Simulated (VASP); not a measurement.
BN:

```
B N
1.0
     1.25112    0.72234    3.37293
    -1.25112    0.72234    3.37293
     0.00000   -1.44467    3.37293
B N
1 1
Direct
  0.99967 0.99967 0.99967
  0.33276 0.33276 0.33276
```

```yaml
Program: VASP 6.6.1
Task: relaxation of cell and atoms
Functional: LDA
Potentials_or_basis: VASP PAW LDA potentials, release 64 (B, N)
Cutoff: 600 eV
k_mesh: 12 × 12 × 12
Occupations: gaussian, width 0.01 eV
Spin: no spin polarisation
```

At the start: pressure -4.0 GPa; volume 9.14 Å³/atom.

Problem. How do energy, volume and symmetry change on relaxing?

Solution. Over 21 steps the energy falls by 3.6 meV/atom and the volume is 8.58 Å³/atom (-6.2 %); space group R3m (No. 160, to 0.1 Å) before and after.

The path:
| step | energy change (eV) | largest force (eV/Å) | pressure (GPa) | volume (Å³) |
| --- | --- | --- | --- | --- |
| 1 | 0.0000 | 0.0023 | -3.98 | 18.29 |
| 2 | 0.0088 | 0.0006 | 7.17 | 17.69 |
| 3 | -0.0032 | 0.0017 | -0.35 | 18.08 |
| 4 | -0.0032 | 0.0017 | -0.27 | 18.08 |
| 5 | -0.0036 | 0.0014 | -0.25 | 18.03 |
| 6 | -0.0047 | 0.0108 | -0.20 | 17.87 |
| 7 | -0.0063 | 0.0304 | -0.07 | 17.55 |
| 8 | -0.0067 | 0.0730 | 0.33 | 16.92 |
| 9 | -0.0071 | 0.0525 | 0.11 | 17.21 |
| 10 | -0.0057 | 0.1685 | -1.39 | 17.15 |
| 11 | -0.0072 | 0.0050 | -0.21 | 17.19 |
| 12 | -0.0068 | 0.0480 | 1.26 | 17.10 |
| 13 | -0.0072 | 0.0020 | -0.02 | 17.18 |
| 14 | -0.0072 | 0.0021 | -0.01 | 17.18 |
| 15 | -0.0072 | 0.0021 | 0.02 | 17.17 |
| 16 | -0.0072 | 0.0036 | 0.03 | 17.17 |
| 17 | -0.0072 | 0.0037 | 0.01 | 17.17 |
| 18 | -0.0072 | 0.0039 | -0.04 | 17.17 |
| 19 | -0.0072 | 0.0023 | -0.03 | 17.16 |
| 20 | -0.0072 | 0.0025 | 0.00 | 17.15 |
| 21 | -0.0072 | 0.0010 | -0.01 | 17.16 |

Final structure:
```
B N
1.0
     1.24489    0.71874    3.19556
    -1.24489    0.71874    3.19556
     0.00000   -1.43747    3.19556
B N
1 1
Direct
  0.99977 0.99977 0.99977
  0.33266 0.33266 0.33266
```

Time and hardware: the LDA cell relaxation behind this (2 atoms in its input) needed 14 min on one MPI rank of Intel Xeon 8259CL. The command was `mpirun -np 1 vasp_std > vasp.out`. The host was shared with other jobs, which can slow a run.
